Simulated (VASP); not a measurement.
# Si5C (Pmmm) in VASP: relaxation of cell and atoms with PBE

Aim: the relaxation of cell and atoms of Si5C with PBE.

Everything below comes from runs of VASP 6.6.1. Logs are shortened: lines on timing, memory, paths and dates and some standing lists are left out, and cuts for length are marked.

### 1 The cell of the first run

Symmetry: Pmmm, No. 47, orthorhombic system. Conventional cell: a = 3.283 Å, b = 3.566 Å, c = 7.367 Å, α = 90.00°, β = 90.00°, γ = 90.00°. Within 3.3 Å of Si (site symmetry mm2) lie 8 Si at 2.41 to 3.28 Å. Within 2.6 Å of Si (site symmetry mm2) lie 1 C at 1.85 Å and 4 Si at 2.50 Å. Within 3.3 Å of Si (site symmetry mmm) lie 4 C at 2.42 Å and 12 Si at 2.48 to 3.28 Å. C (site symmetry mmm) has 6 Si at 1.85 to 2.42 Å within 2.5 Å.

The cell was generated, and may not be a known phase.

### 2 Relaxation of cell and atoms, PBE

Contents of INCAR:

```
PREC = Accurate
ENCUT = 600
EDIFF = 1E-6
ISMEAR = 0
SIGMA = 0.1
LREAL = F
LASPH = T
NELM = 80
ALGO = Normal
ISIF = 3
LWAVE = F
LCHARG = F
GGA = PE
IBRION = 2
NSW = 100
EDIFFG = -0.01
```

Contents of KPOINTS:

```
regular mesh
0
Gamma
  12 10 6
```

Contents of POSCAR:

```
Si5C
1.0
    3.2830330346      0.0000000000      0.0000000000
    0.0000000000      3.5662373069      0.0000000000
    0.0000000000      0.0000000000      7.3672677410
Si C
5 1
Direct
    0.5000000000      0.5000000000      0.3365342900
    0.0000000000      0.0000000000      0.2515213011
    0.5000000000      0.5000000000      0.6634657100
    0.0000000000      0.0000000000      0.7484786989
    0.5000000000      0.5000000000      0.0000000000
    0.0000000000      0.0000000000      0.0000000000
```

Potentials or basis: VASP PAW PBE potentials, release 64 (Si, C).

Launch:

```
cat potpaw_PBE.64/Si/POTCAR potpaw_PBE.64/C/POTCAR > POTCAR
mpirun -np 1 vasp_std > vasp.out
```

OUTCAR:

```text
PREC = Accurate
   ENCUT = 600
   EDIFF = 1E-6
   ISMEAR = 0
   LREAL = F
   LASPH = T
   NELM = 80
   ISIF = 3
   GGA = PE
   IBRION = 2
   NSW = 100
   EDIFFG = -0.01

 ion  position               nearest neighbor table
   1  0.500  0.500  0.337-   3 2.41   5 2.48   2 2.50   2 2.50   2 2.50   2 2.50
   2  0.000  0.000  0.252-   6 1.85   1 2.50   1 2.50   1 2.50   1 2.50   5 3.05   5 3.05   5 3.05
                             5 3.05
   3  0.500  0.500  0.663-   1 2.41   5 2.48   4 2.50   4 2.50   4 2.50   4 2.50
   4  0.000  0.000  0.748-   6 1.85   3 2.50   3 2.50   3 2.50   3 2.50   5 3.05   5 3.05   5 3.05
                             5 3.05
   5  0.500  0.500  0.000-   6 2.42   6 2.42   6 2.42   6 2.42   1 2.48   3 2.48   4 3.05   4 3.05
                             2 3.05   4 3.05   2 3.05   2 3.05   4 3.05   2 3.05
   6  0.000  0.000  0.000-   2 1.85   4 1.85   5 2.42   5 2.42   5 2.42   5 2.42

  LATTYP: Found a simple orthorhombic cell.
 ALAT       =     3.2830330346
 B/A-ratio  =     1.0862629981
 C/A-ratio  =     2.2440431343

  Lattice vectors:

 A1 = (   3.2830330346,   0.0000000000,   0.0000000000)
 A2 = (   0.0000000000,   3.5662373069,   0.0000000000)
 A3 = (   0.0000000000,   0.0000000000,   7.3672677410)

Analysis of symmetry for initial positions (statically):
=====================================================================
 Subroutine PRICEL returns:
 Original cell was already a primitive cell.

 Routine SETGRP: Setting up the symmetry group for a
 simple orthorhombic supercell.

 Subroutine GETGRP returns: Found  8 space group operations
 (whereof  8 operations were pure point group operations)
 out of a pool of  8 trial point group operations.

The static configuration has the point symmetry D_2h.

Analysis of symmetry for dynamics (positions and initial velocities):
=====================================================================
 Subroutine PRICEL returns:
 Original cell was already a primitive cell.

 Routine SETGRP: Setting up the symmetry group for a
 simple orthorhombic supercell.

 Subroutine GETGRP returns: Found  8 space group operations
 (whereof  8 operations were pure point group operations)
 out of a pool of  8 trial point group operations.

The dynamic configuration has the point symmetry D_2h.

 Subroutine INISYM returns: Found  8 space group operations
 (whereof  8 operations are pure point group operations),
 and found     1 'primitive' translations

----------------------------------------------------------------------------------------

                                     Primitive cell

  volume of cell :      86.2565

  direct lattice vectors                    reciprocal lattice vectors
     3.283033035  0.000000000  0.000000000     0.304596387  0.000000000  0.000000000
     0.000000000  3.566237307  0.000000000     0.000000000  0.280407588  0.000000000
     0.000000000  0.000000000  7.367267741     0.000000000  0.000000000  0.135735531

  length of vectors
     3.283033035  3.566237307  7.367267741     0.304596387  0.280407588  0.135735531

  position of ions in fractional coordinates (direct lattice)
     0.500000000  0.500000000  0.336534290
     0.000000000  0.000000000  0.251521301
     0.500000000  0.500000000  0.663465710
     0.000000000  0.000000000  0.748478699
     0.500000000  0.500000000  0.000000000
     0.000000000  0.000000000  0.000000000

  ion indices of the primitive-cell ions
   primitive index   ion index
                 1           1
                 2           2
                 3           3
                 4           4
                 5           5
                 6           6

----------------------------------------------------------------------------------------

 KPOINTS: regular mesh

Automatic generation of k-mesh.
 Grid dimensions read from file:
 generate k-points for:   12   10    6

 Generating k-lattice:

  Cartesian coordinates                     Fractional coordinates (reciprocal lattice)
     0.025383032  0.000000000  0.000000000     0.083333333  0.000000000  0.000000000
     0.000000000  0.028040759  0.000000000     0.000000000  0.100000000  0.000000000
     0.000000000  0.000000000  0.022622589     0.000000000  0.000000000  0.166666667

  Length of vectors
     0.025383032  0.028040759  0.022622589

  Shift w.r.t. Gamma in fractional coordinates (k-lattice)
     0.000000000  0.000000000  0.000000000

 Subroutine IBZKPT returns following result:
 ===========================================

 Found    168 irreducible k-points:

 Following reciprocal coordinates:
            Coordinates               Weight
  0.000000  0.000000  0.000000      1.000000
  0.083333  0.000000  0.000000      2.000000
  0.166667  0.000000  0.000000      2.000000
  0.250000  0.000000  0.000000      2.000000
  0.333333  0.000000  0.000000      2.000000
  0.416667  0.000000  0.000000      2.000000
[... 16 lines left out ...]
  0.083333  0.300000  0.000000      4.000000
  0.166667  0.300000  0.000000      4.000000
 [... further k-points ...]
   k-points           NKPTS =    168   k-points in BZ     NKDIM =    168   number of bands    NBANDS=     16
   number of dos      NEDOS =    301   number of ions     NIONS =      6
   total plane-waves  NPLWV =  47040
   dimension x,y,z NGX =    28 NGY =   28 NGZ =   60
   dimension x,y,z NGXF=    56 NGYF=   56 NGZF=  120
   ions per type =               5   1
   NGX,Y,Z   is equivalent  to a cutoff of  14.18, 13.05, 13.54 a.u.
   NGXF,Y,Z  is equivalent  to a cutoff of  28.36, 26.11, 27.08 a.u.
 SYSTEM =  unknown system
   PREC   = accura    normal or accurate (medium, high low for compatibility)
   ISTART =      0    job   : 0-new  1-cont  2-samecut
   ICHARG =      2    charge: 1-file 2-atom 10-const
   ISPIN  =      1    spin polarized calculation?
   LNONCOLLINEAR =      F non collinear calculations
   LSORBIT =      F    spin-orbit coupling
   LASPH  =      T    aspherical Exc in radial PAW
   ENCUT  =  600.0 eV  44.10 Ry    6.64 a.u.   6.56  7.12 14.71*2*pi/ulx,y,z
   NELM   =     80;   NELMIN=  2; NELMDL= -5     # of ELM steps
   EDIFF  = 0.1E-05   stopping-criterion for ELM
   LREAL  =      F    real-space projection
   EDIFFG = -.1E-01   stopping-criterion for IOM
   NSW    =    100    number of steps for IOM
   IBRION =      2    ionic relax: 0-MD 1-quasi-New 2-CG
   NFREE  =      1    steps in history (QN), initial steepest desc. (CG)
   ISIF   =      3    stress and relaxation
   ISYM   =      2    0-nonsym 1-usesym 2-fastsym
   POTIM  = 0.5000    time-step for ionic-motion
   TEBEG  =    0.0;   TEEND  =   0.0 temperature during run
   PSTRESS=    0.0 pullay stress
   NELECT =      24.0000    total number of electrons
   NUPDOWN=      -1.0000    fix difference up-down
   EMIN   =  10.00;   EMAX   =-10.00  energy-range for DOS
   EFERMI =   0.00;   METHOD = LEGACY
   ISMEAR =     0;   SIGMA  =   0.10  broadening in eV -4-tet -1-fermi 0-gaus
   EFERMI_NEDOS =   21; number of points for ismear=-14 and -15
   IALGO  =     38    algorithm
   IMIX   =      4    mixing-type and parameters
     AMIX     =   0.40;   BMIX     =  1.00
     AMIX_MAG =   1.60;   BMIX_MAG =  1.00
  volume/ion in A,a.u.               =      14.38        97.01
  Fermi-wavevector in a.u.,A,eV,Ry     =   1.068763  2.019669 15.541303  1.142254
  Thomas-Fermi vector in A             =   2.204421
   LORBIT       =      0    0 simple, 1 ext, 2 COOP (PROOUT), +10 PAW based schemes
   GGA     = PE    functional components
   LHFCALC =     F    Hartree Fock is set to
   AEXX    =    0.0000 exact exchange contribution
   IVDW    =     0    specifies the selected vdW correction
   LEPSILON=     F    determine dielectric tensor
   LRPA    =     F    only Hartree local field effects (RPA)
 conjugate gradient relaxation of ions
 non-spin polarized calculation
 Gauss-broadening in eV      SIGMA  =   0.10
  energy-cutoff  :      600.00
  volume of cell :       86.26
 maximum number of plane-waves:      2930
 NGX is ok and might be reduce to    28

--------------------------------------- Ionic step        1  -------------------------------------------

 number of electron      24.0000001 magnetization

 Free energy of the ion-electron system (eV)
  ---------------------------------------------------
  ext. energy  EPLUGINS =         0.00000000
  ---------------------------------------------------
  free energy    TOTEN  =       -33.04516647 eV

  energy without entropy =      -33.03960033  energy(sigma->0) =      -33.04238340

------------------------ aborting loop because EDIFF is reached ----------------------------------------

  FORCE on cell =-STRESS in cart. coord.  units (eV):
  Direction    XX          YY          ZZ          XY          YZ          ZX
  --------------------------------------------------------------------------------------
  -------------------------------------------------------------------------------------
  Total        0.6674084     -0.4793842      0.1178985      0.0000000      0.0000000      0.0000000
  in kB       12.3968212     -8.9043520      2.1899132      0.0000000      0.0000000      0.0000000
  external PRESSURE =       1.8941275 kB  Pullay stress =       0.0000000 kB
[... 101 lines left out ...]
  FREE ENERGIE OF THE ION-ELECTRON SYSTEM (eV)
  ---------------------------------------------------
  free  energy   TOTEN  =       -33.0534218832 eV

  energy  without entropy=      -33.0472099921  energy(sigma->0) =      -33.05031594

[... ionic steps 4 to 9 ...]

--------------------------------------- Ionic step       10  -------------------------------------------

 number of electron      24.0000001 magnetization

------------------------ aborting loop because EDIFF is reached ----------------------------------------
[... 75 lines left out ...]
--------------------------------------- Ionic step       12  -------------------------------------------

 number of electron      24.0000001 magnetization

 Free energy of the ion-electron system (eV)
  ---------------------------------------------------
  ext. energy  EPLUGINS =         0.00000000
  ---------------------------------------------------
  free energy    TOTEN  =       -33.05664921 eV

  energy without entropy =      -33.04739994  energy(sigma->0) =      -33.05202457

 E-fermi :   8.5826     XC(G=0): -10.7647

 val. band max:        8.5787112390   @ k =   0.2500   0.0000   0.1667
 cond. band min:       8.5826539469   @ k =   0.4167   0.2000   0.5000
 fundamental gap:      0.0039427079
 Fermi energy:         8.5825607542

 k-point     1 :       0.0000    0.0000    0.0000
  band No.  band energies     occupation
      1      -6.2563      2.00000
      2      -3.4256      2.00000
      3      -2.5674      2.00000
      4       3.2304      2.00000
      5       3.3307      2.00000
      6       4.4657      2.00000
[... 433 lines left out ...]
      3      -1.7434      2.00000
      4       0.3042      2.00000
      5       2.0356      2.00000
      6       2.9055      2.00000
[... 8 lines left out ...]
     15      10.8215      0.00000
     16      10.8590      0.00000

 [... further k-points ...]
[... 5 lines left out ...]
  --------------------------------------------------------------------------------------
  -------------------------------------------------------------------------------------
  Total        0.0250494     -0.0115673      0.0337135      0.0000000      0.0000000      0.0000000
  in kB        0.4636996     -0.2141264      0.6240848      0.0000000      0.0000000      0.0000000
  external PRESSURE =       0.2912193 kB  Pullay stress =       0.0000000 kB
[... 21 lines left out ...]
  FREE ENERGIE OF THE ION-ELECTRON SYSTEM (eV)
  ---------------------------------------------------
  free  energy   TOTEN  =       -33.0566492094 eV

  energy  without entropy=      -33.0473999391  energy(sigma->0) =      -33.05202457

 reached required accuracy - stopping structural energy minimisation
```

Wall time 8.3 min (1 thread of Intel Xeon 6975P-C (Granite Rapids), shared host); peak memory 0.38 GiB.

Results:

- Free energy: -33.0566 eV
- Relaxed volume: 14.43 Å³/atom
- Relaxed cell: a = 3.358 Å, b = 3.499 Å, c = 7.366 Å, α = 90.00°, β = 90.00°, γ = 90.00°
- Space group after relaxing (to 0.1 Å): Pmmm (No. 47)
- Energy gained by relaxing: 1.9 meV/atom
- Ionic steps: 12
- Pressure after relaxing: 0.0 GPa
- Largest force after relaxing: 0.009 eV/Å
- Band gap on the k mesh: zero (bands 12 and 13 overlap by 4.22 eV)

Forces in eV/Å, atoms in the order of the input:
```
Si   0.000  0.000 -0.009
Si   0.000  0.000  0.004
Si   0.000  0.000  0.009
Si   0.000  0.000 -0.004
Si   0.000  0.000  0.000
C    0.000  0.000  0.000
```

The path:
```
step  energy change (eV)  largest force (eV/Å)  pressure (GPa)  volume (Å³)
   1              0.0000                0.1258            0.19        86.26
   2             -0.0057                0.0149           -0.10        86.47
   3             -0.0083                0.1152           -0.41        86.70
   4             -0.0103                0.0750            0.39        86.26
   5             -0.0103                0.0677            0.32        86.30
   6             -0.0111                0.0427            0.01        86.48
   7             -0.0112                0.0199            0.08        86.44
   8             -0.0113                0.0137           -0.04        86.57
   9             -0.0113                0.0115           -0.08        86.62
  10             -0.0114                0.0094            0.01        86.57
  11             -0.0114                0.0138            0.04        86.55
  12             -0.0115                0.0090            0.03        86.55
```

Final structure:
```
Si C
1.0
     3.35813    0.00000    0.00000
     0.00000    3.49887    0.00000
     0.00000    0.00000    7.36623
Si C
5 1
Direct
  0.50000 0.50000 0.33760
  0.00000 0.00000 0.25190
  0.50000 0.50000 0.66240
  0.00000 0.00000 0.74810
  0.50000 0.50000 0.00000
  0.00000 0.00000 0.00000
```
